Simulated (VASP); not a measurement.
# MgSi10N16 (a cell with a defect) in VASP: notebook

MgSi10N16 (a cell with a defect) is run at these levels: r2SCANh, PBE; tasks: single point, relaxation of the atoms.

All numbers are computed with VASP 6.6.1; they aren't measurements. Logs are shortened: lines on timing, memory, paths and dates and some standing lists are left out, and cuts for length are marked.

### Step 1. The cell of the first run

The cell holds a defect, 27 atoms: a = 7.663 Å, b = 7.663 Å, c = 5.852 Å, α = 90.00°, β = 90.00°, γ = 120.00°.

### Step 2. Single point, r2SCANh

POSCAR

```
MgSi10N16
1.0
    7.6633883300      0.0000000000      0.0000000000
   -3.8316941700      6.6366889800      0.0000000000
    0.0000000000      0.0000000000      5.8522780000
Si Mg N
10 1 16
Direct
    0.2074752600      0.8320694900      0.3697054100
    0.8070007500      0.5696279400      0.1265318400
    0.1865561900      0.4169905500      0.3753449700
    0.5719155000      0.7241896100      0.3771235200
    0.7639839100      0.1583812000      0.1267639000
    0.2075093600      0.8319895200      0.8835912500
    0.8218910600      0.5808031000      0.6265150500
    0.1866831000      0.4169578700      0.8784550700
    0.5722531900      0.7245345700      0.8762433700
    0.7761454500      0.1545093900      0.6266672100
    0.4131979600      0.2357622300      0.6271289200
    0.3209200200      0.6806914400      0.3765863800
    0.6704192300      0.3169534800      0.1262447400
    0.9517154900      0.6474269200      0.3735018600
    0.2528032100      0.9529093200      0.1266281300
    0.6883831100      0.7146516400      0.1266959100
    0.4101272600      0.4205360800      0.3886393300
    0.0415510800      0.3126090900      0.1268788600
    0.6978366700      0.0147747800      0.3765805300
    0.3211340300      0.6807303300      0.8768632700
    0.7001780300      0.3263303400      0.6263281200
    0.9517289700      0.6473749300      0.8795554100
    0.2456793900      0.9444033500      0.6267322000
    0.6979166700      0.7217189500      0.6266729600
    0.4100227100      0.4202280800      0.8653046400
    0.0466531300      0.3020726200      0.6268442400
    0.6981462400      0.0147976400      0.8769043100
```

INCAR.step1

```
SYSTEM = MgSi10N16
PREC = Accurate ; ENCUT = 580
EDIFF = 1E-5 ; ISMEAR = -1
SIGMA = 0.01 ; LREAL = .FALSE.
LASPH = .TRUE. ; NELM = 120
ALGO = Normal ; ISIF = 2
LWAVE = .TRUE. ; GGA = PE
NELECT = 126.0 ; NBANDS = 80
GGA_COMPAT = .FALSE.
```

INCAR.step2

```
SYSTEM = MgSi10N16
PREC = Accurate ; ENCUT = 580
EDIFF = 1E-6 ; ISMEAR = -1
SIGMA = 0.01 ; LREAL = .FALSE.
LASPH = .TRUE. ; NELM = 120
ALGO = Normal ; ISIF = 2
LWAVE = .FALSE. ; LCHARG = .TRUE.
METAGGA = R2SCAN ; LHFCALC = .TRUE.
AEXX = 0.1 ; LMIXTAU = .TRUE.
PRECFOCK = Fast ; LELF = .TRUE.
LVHAR = .TRUE. ; ISTART = 1
NELECT = 126.0 ; NBANDS = 80
GGA_COMPAT = .FALSE.
```

KPOINTS

```
regular mesh
0
G
  1 1 1
  0 0 0
```

Potentials or basis: VASP PAW PBE potentials, release 64 (Si, Mg, N).

Run with:

```console
$ cat potpaw_PBE.64/Si/POTCAR potpaw_PBE.64/Mg/POTCAR potpaw_PBE.64/N/POTCAR > POTCAR
$ cp INCAR.step1 INCAR
$ mpirun -np 1 vasp_gam > vasp.out
$ cp INCAR.step2 INCAR
$ mpirun -np 1 vasp_gam > vasp.out
```

OUTCAR:

```text
SYSTEM = MgSi10N16
   PREC = Accurate
   ENCUT = 580
   EDIFF = 1E-6
   ISMEAR = -1
   LREAL = .FALSE.
   LASPH = .TRUE.
   NELM = 120
   ISIF = 2
   METAGGA = R2SCAN
   LHFCALC = .TRUE.
   AEXX = 0.1
   PRECFOCK = Fast
   ISTART = 1
   NELECT = 126.0

 ion  position               nearest neighbor table
   1  0.207  0.832  0.370-  15 1.64  23 1.68  14 1.75  12 1.76   6 2.84   7 3.00   6 3.01   2 3.05
                            11 3.07   3 3.10
   2  0.807  0.570  0.127-  13 1.68  14 1.74  22 1.74  16 1.75   7 2.93   7 2.93   9 2.99   4 2.99
                             5 3.00   6 3.05   1 3.05
   3  0.187  0.417  0.375-  17 1.70  12 1.75  18 1.76  26 1.77   4 2.70   8 2.91   8 2.94  11 3.09
                             1 3.10  10 3.13
   4  0.572  0.724  0.377-  16 1.74  24 1.76  12 1.78  19 1.93  17 2.02   3 2.70   9 2.92   9 2.93
                             2 2.99   7 3.02
   5  0.764  0.158  0.127-  13 1.69  19 1.75  27 1.75  18 1.85  10 2.93  10 2.93   2 3.00
   6  0.208  0.832  0.884-  15 1.64  23 1.68  22 1.75  20 1.76   1 2.84   7 3.00   1 3.01   2 3.05
                            11 3.07   8 3.10
   7  0.822  0.581  0.627-  21 1.69  14 1.71  22 1.71  24 1.76  11 2.92   2 2.93   2 2.93   1 3.00
                             6 3.00   4 3.02   9 3.02  10 3.11
   8  0.187  0.417  0.878-  25 1.70  20 1.75  18 1.76  26 1.77   9 2.71   3 2.91   3 2.94  11 3.08
                             6 3.10  10 3.13
   9  0.572  0.725  0.876-  16 1.74  24 1.76  20 1.78  27 1.93  25 2.02   8 2.71   4 2.92   4 2.93
                             2 2.99   7 3.02
  10  0.776  0.155  0.627-  21 1.69  19 1.73  27 1.73  26 1.80   5 2.93   5 2.93   7 3.11   3 3.13
                             8 3.13  11 3.14
  11  0.413  0.236  0.627-  23 1.94  21 1.95  25 1.99  17 2.00   7 2.92   6 3.07   1 3.07   8 3.08
                             3 3.09  10 3.14
  12  0.321  0.681  0.377-   3 1.75   1 1.76   4 1.78
  13  0.670  0.317  0.126-   2 1.68   5 1.69
  14  0.952  0.647  0.374-   7 1.71   2 1.74   1 1.75
  15  0.253  0.953  0.127-   1 1.64   6 1.64
  16  0.688  0.715  0.127-   9 1.74   4 1.74   2 1.75
  17  0.410  0.421  0.389-   3 1.70  11 2.00   4 2.02
  18  0.042  0.313  0.127-   3 1.76   8 1.76   5 1.85
  19  0.698  0.015  0.377-  10 1.73   5 1.75   4 1.93
  20  0.321  0.681  0.877-   8 1.75   6 1.76   9 1.78
  21  0.700  0.326  0.626-  10 1.69   7 1.69  11 1.95
  22  0.952  0.647  0.880-   7 1.71   2 1.74   6 1.75
  23  0.246  0.944  0.627-   6 1.68   1 1.68  11 1.94
  24  0.698  0.722  0.627-   9 1.76   4 1.76   7 1.76
  25  0.410  0.420  0.865-   8 1.70  11 1.99   9 2.02
  26  0.047  0.302  0.627-   3 1.77   8 1.77  10 1.80
  27  0.698  0.015  0.877-  10 1.73   5 1.75   9 1.93

  LATTYP: Found a hexagonal cell.
 ALAT       =     7.6633883300
 C/A-ratio  =     0.7636671597

  Lattice vectors:

 A1 = (   7.6633883300,   0.0000000000,   0.0000000000)
 A2 = (  -3.8316941700,   6.6366889800,   0.0000000000)
 A3 = (   0.0000000000,   0.0000000000,   5.8522780000)

Analysis of symmetry for initial positions (statically):
=====================================================================
 Subroutine PRICEL returns:
 Original cell was already a primitive cell.

 Routine SETGRP: Setting up the symmetry group for a
 hexagonal supercell.

 Subroutine GETGRP returns: Found  1 space group operations
 (whereof  1 operations were pure point group operations)
 out of a pool of 24 trial point group operations.

The static configuration has the point symmetry C_1 .

Analysis of symmetry for dynamics (positions and initial velocities):
=====================================================================
 Subroutine PRICEL returns:
 Original cell was already a primitive cell.

 Routine SETGRP: Setting up the symmetry group for a
 hexagonal supercell.

 Subroutine GETGRP returns: Found  1 space group operations
 (whereof  1 operations were pure point group operations)
 out of a pool of 24 trial point group operations.

The dynamic configuration has the point symmetry C_1 .

 Subroutine INISYM returns: Found  1 space group operations
 (whereof  1 operations are pure point group operations),
 and found     1 'primitive' translations

----------------------------------------------------------------------------------------

                                     Primitive cell

  volume of cell :     297.6441

  direct lattice vectors                    reciprocal lattice vectors
     7.663388330  0.000000000  0.000000000     0.130490582  0.075338772  0.000000000
    -3.831694170  6.636688980  0.000000000     0.000000000  0.150677545  0.000000000
     0.000000000  0.000000000  5.852278000     0.000000000  0.000000000  0.170873632

  length of vectors
     7.663388330  7.663388339  5.852278000     0.150677545  0.150677545  0.170873632

  position of ions in fractional coordinates (direct lattice)
     0.207475260  0.832069490  0.369705410
     0.807000750  0.569627940  0.126531840
     0.186556190  0.416990550  0.375344970
     0.571915500  0.724189610  0.377123520
     0.763983910  0.158381200  0.126763900
     0.207509360  0.831989520  0.883591250
[... 19 lines left out ...]
     0.046653130  0.302072620  0.626844240
     0.698146240  0.014797640  0.876904310

  ion indices of the primitive-cell ions
   primitive index   ion index
                 1           1
                 2           2
                 3           3
                 4           4
                 5           5
                 6           6
[... 19 lines left out ...]
                26          26
                27          27

----------------------------------------------------------------------------------------

 KPOINTS: regular mesh

Automatic generation of k-mesh.
 Grid dimensions read from file:
 generate k-points for:    1    1    1

 Generating k-lattice:

  Cartesian coordinates                     Fractional coordinates (reciprocal lattice)
     0.130490582  0.075338772  0.000000000     1.000000000  0.000000000  0.000000000
     0.000000000  0.150677545  0.000000000     0.000000000  1.000000000  0.000000000
     0.000000000  0.000000000  0.170873632     0.000000000  0.000000000  1.000000000

  Length of vectors
     0.150677545  0.150677545  0.170873632

  Shift w.r.t. Gamma in fractional coordinates (k-lattice)
     0.000000000  0.000000000  0.000000000

 Subroutine IBZKPT returns following result:
 ===========================================

 Found      1 irreducible k-points:

 Following reciprocal coordinates:
            Coordinates               Weight
  0.000000  0.000000  0.000000      1.000000
   k-points           NKPTS =      1   k-points in BZ     NKDIM =      1   number of bands    NBANDS=     80
   number of dos      NEDOS =    301   number of ions     NIONS =     27
   total plane-waves  NPLWV = 172800
   dimension x,y,z NGX =    60 NGY =   60 NGZ =   48
   dimension x,y,z NGXF=   120 NGYF=  120 NGZF=   96
   ions per type =              10   1  16
   NGX,Y,Z   is equivalent  to a cutoff of  13.02, 13.02, 13.64 a.u.
   NGXF,Y,Z  is equivalent  to a cutoff of  26.03, 26.03, 27.27 a.u.
 SYSTEM =  MgSi10N16
   PREC   = accura    normal or accurate (medium, high low for compatibility)
   ISTART =      1    job   : 0-new  1-cont  2-samecut
   ICHARG =      0    charge: 1-file 2-atom 10-const
   ISPIN  =      1    spin polarized calculation?
   LNONCOLLINEAR =      F non collinear calculations
   LSORBIT =      F    spin-orbit coupling
   LASPH  =      T    aspherical Exc in radial PAW
   ENCUT  =  580.0 eV  42.63 Ry    6.53 a.u.  15.05 15.05 11.49*2*pi/ulx,y,z
   NELM   =    120;   NELMIN=  2; NELMDL=  0     # of ELM steps
   EDIFF  = 0.1E-05   stopping-criterion for ELM
   LREAL  =      F    real-space projection
   EDIFFG = 0.1E-04   stopping-criterion for IOM
   NSW    =      0    number of steps for IOM
   IBRION =     -1    ionic relax: 0-MD 1-quasi-New 2-CG
   NFREE  =      0    steps in history (QN), initial steepest desc. (CG)
   ISIF   =      2    stress and relaxation
   ISYM   =      3    0-nonsym 1-usesym 2-fastsym
   POTIM  = 0.5000    time-step for ionic-motion
   TEBEG  =    0.0;   TEEND  =   0.0 temperature during run
   PSTRESS=    0.0 pullay stress
   NELECT =     126.0000    total number of electrons
   NUPDOWN=      -1.0000    fix difference up-down
   EMIN   =  10.00;   EMAX   =-10.00  energy-range for DOS
   EFERMI =   0.00;   METHOD = LEGACY
   ISMEAR =    -1;   SIGMA  =   0.01  broadening in eV -4-tet -1-fermi 0-gaus
   EFERMI_NEDOS =   21; number of points for ismear=-14 and -15
   IALGO  =     38    algorithm
   IMIX   =      1    mixing-type and parameters
     AMIX     =   0.40;   BMIX     =  1.00
     AMIX_MAG =   1.60;   BMIX_MAG =  1.00
  volume/ion in A,a.u.               =      11.02        74.39
  Fermi-wavevector in a.u.,A,eV,Ry     =   1.229228  2.322905 20.558438  1.511003
  Thomas-Fermi vector in A             =   2.364124
   LORBIT       =      0    0 simple, 1 ext, 2 COOP (PROOUT), +10 PAW based schemes
   METAGGA = R2SCAN    functional components
   LHFCALC =     T    Hartree Fock is set to
   PRECFOCK=fast      Normal, Fast or Accurate (Low or Medium for compatibility)
   ENCUT4O =  -1.0   cutoff for four orbital integrals eV
   NKREDX  =     1    reduce k-point grid by
   NKREDY  =     1    reduce k-point grid by
   NKREDZ  =     1    reduce k-point grid by
   AEXX    =    0.1000 exact exchange contribution
   HFSCREEN=    0.0000 screening length (either q_TF or 0.3 A-1)
   HFSCREENC=   0.0000 screening length for correlation (either q_TF or 0.3 A-1)
   ENCUTFOCK=  -1.0 apply spherical cutoff to Coloumb kernel
   IVDW    =     0    specifies the selected vdW correction
   LEPSILON=     F    determine dielectric tensor
   LRPA    =     F    only Hartree local field effects (RPA)
 non-spin polarized calculation
  energy-cutoff  :      580.00
  volume of cell :      297.64
 maximum number of plane-waves:      4704
  NGX = 32; NGY = 32; NGZ = 24

 number of electron     125.9999999 magnetization

 Free energy of the ion-electron system (eV)
  ---------------------------------------------------
  ext. energy  EPLUGINS =         0.00000000
  ---------------------------------------------------
  free energy    TOTEN  =      -249.61548727 eV

  energy without entropy =     -249.61548727  energy(sigma->0) =     -249.61548727

 E-fermi :   5.5571     XC(G=0): -10.1861

 val. band max:        5.2286231920   @ k =   0.0000   0.0000   0.0000
 cond. band min:       6.2270458028   @ k =   0.0000   0.0000   0.0000
 fundamental gap:      0.9984226108
 Fermi energy:         5.5571214585

 k-point     1 :       0.0000    0.0000    0.0000
  band No.  band energies     occupation
      1     -14.6172      2.00000
      2     -13.3206      2.00000
      3     -12.7815      2.00000
      4     -12.6434      2.00000
      5     -12.4835      2.00000
      6     -11.9460      2.00000
[... 67 lines left out ...]
     74      12.3223      0.00000
     75      12.8422      0.00000
 [bands above 75 left out]

------------------------ aborting loop because EDIFF is reached ----------------------------------------

  FORCE on cell =-STRESS in cart. coord.  units (eV):
  Direction    XX          YY          ZZ          XY          YZ          ZX
  --------------------------------------------------------------------------------------
  -------------------------------------------------------------------------------------
  Total       37.8908342     30.5641832     42.7710064     -1.7208490     -0.0037144     -0.0094583
  in kB      203.9611735    164.5228141    230.2304724     -9.2630944     -0.0199943     -0.0509127
  external PRESSURE =     199.5714867 kB  Pullay stress =       0.0000000 kB

 VOLUME and BASIS-vectors are now :
 -----------------------------------------------------------------------------
  energy-cutoff  :      580.00
  volume of cell :      297.64
      direct lattice vectors                 reciprocal lattice vectors
     7.663388330  0.000000000  0.000000000     0.130490582  0.075338772  0.000000000
    -3.831694170  6.636688980  0.000000000     0.000000000  0.150677545  0.000000000
     0.000000000  0.000000000  5.852278000     0.000000000  0.000000000  0.170873632

 POSITION                                       TOTAL-FORCE (eV/Angst)
 -----------------------------------------------------------------------------------
     -1.59827      5.52219      2.16362        -0.006727     -0.098895     -0.016634
      4.00172      3.78044      0.74050         0.079319     -0.022563     -0.000777
     -0.16813      2.76744      2.19662         0.001394      0.134518     -0.002990
      1.60794      4.80622      2.20703         0.006298      0.153715     -0.027560
      5.24784      1.05113      0.74186        -0.143265     -0.038985     -0.006288
     -1.59770      5.52166      5.17102        -0.009407     -0.103225      0.026773
[... 19 lines left out ...]
     -0.79993      2.00476      3.66847         0.004900      0.210040      0.002341
      5.29347      0.09821      5.13189         0.063613      0.182204     -0.022211
 -----------------------------------------------------------------------------------
    total drift:                                0.000778     -0.000344     -0.000523

  FREE ENERGIE OF THE ION-ELECTRON SYSTEM (eV)
  ---------------------------------------------------
  free  energy   TOTEN  =      -249.6154872696 eV

  energy  without entropy=     -249.6154872696  energy(sigma->0) =     -249.61548727
```

Run time: 4.5 min. Hardware: 1 thread of Intel Xeon 6975P-C (Granite Rapids), shared host; peak memory 0.52 GiB.

What came out:

| Quantity | Value |
| --- | --- |
| Free energy | -249.6155 eV |
| Largest force | 0.438 eV/Å |

Forces on the atoms (eV/Å):
```
Si  -0.007 -0.099 -0.017
Si   0.079 -0.023 -0.001
Si   0.001  0.135 -0.003
Si   0.006  0.154 -0.028
Si  -0.143 -0.039 -0.006
Si  -0.009 -0.103  0.027
Si   0.128 -0.131  0.005
Si  -0.015  0.137 -0.003
Si  -0.006  0.151  0.036
Si  -0.198  0.090  0.007
Mg   0.133  0.010 -0.011
N    0.085 -0.204  0.007
N    0.356  0.255  0.017
N   -0.070  0.059  0.029
N    0.073 -0.428 -0.002
N   -0.171 -0.259  0.001
N   -0.272 -0.004  0.090
N    0.072  0.195  0.002
N    0.076  0.177  0.006
N    0.080 -0.211 -0.007
N    0.126  0.131  0.011
N   -0.068  0.062 -0.022
N    0.100 -0.161 -0.018
N   -0.157 -0.298  0.000
N   -0.267  0.013 -0.101
N    0.005  0.210  0.002
N    0.064  0.182 -0.022
```

Levels at points of the mesh, in eV from the Fermi level:
```
           k point  band 61  band 62  band 63  band 64  band 65  band 66
(0.00, 0.00, 0.00)    -0.94    -0.45    -0.33     0.67     4.58     5.08
```

Caveat: the k points lie up to 1.07 Å⁻¹ apart; the cell carries a net charge on a neutralising background, which shifts energy and pressure; the cell is charged against a uniform background, so pressure and absolute levels hang on convention; the PAW data sets were made with another functional, which shifts forces and pressure a little.

(Continued in part 2 of 2.)
